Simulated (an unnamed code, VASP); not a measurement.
# MoS2: VASP beside the unnamed code

```
S Mo
1.0
     3.15462    0.00000    0.00000
    -1.57731    2.73198    0.00000
     0.00000    0.00000   23.13552
S Mo
2 1
Direct
  0.66667 0.33333 0.43224
  0.66667 0.33333 0.56776
  0.33333 0.66667 0.50000
```

Alike in both runs: functional PBE; dispersion D3(BJ); k mesh 9 × 9 × 1; occupations gaussian, width 0.05 eV; no spin polarisation.

The unnamed code relaxed the structure, and its values are those at the end. VASP's run is a single point on that final structure, the one shown.

|  | VASP | unnamed code |
| --- | --- | --- |
| version | VASP 6.6.1 | unnamed code |
| potentials or method | VASP PAW PBE potentials, release 64 (S, Mo_sv) | scalar-relativistic, plane waves, PAW |
| plane-wave cutoff (eV) | 520 | 420 |
| valence electrons in the cell | 26 | 26 |

|  | VASP | unnamed code | unnamed code less VASP |
| --- | --- | --- | --- |
| gap on the k mesh at the Fermi level (eV) | 1.78 | 1.78 | -0.004 |
| rms of the force components (eV/Å) | 0.010 | 0.005 | -0.0058 |

How long it took:

- unnamed code: 6.3 s of wall time on 1 thread of an Intel Xeon 6975P-C (Granite Rapids), started by `dft run input.yaml --threads 1 --pin off --max-ram 2211MiB --backend cpu --events-out ev --progress --plain --runs-dir out`.

Each time is that of a single run on a shared host, so it is rough. The unnamed code's time covers its whole relaxation, of 2 steps. The unnamed code was a development build. These times show the scale of the cost.
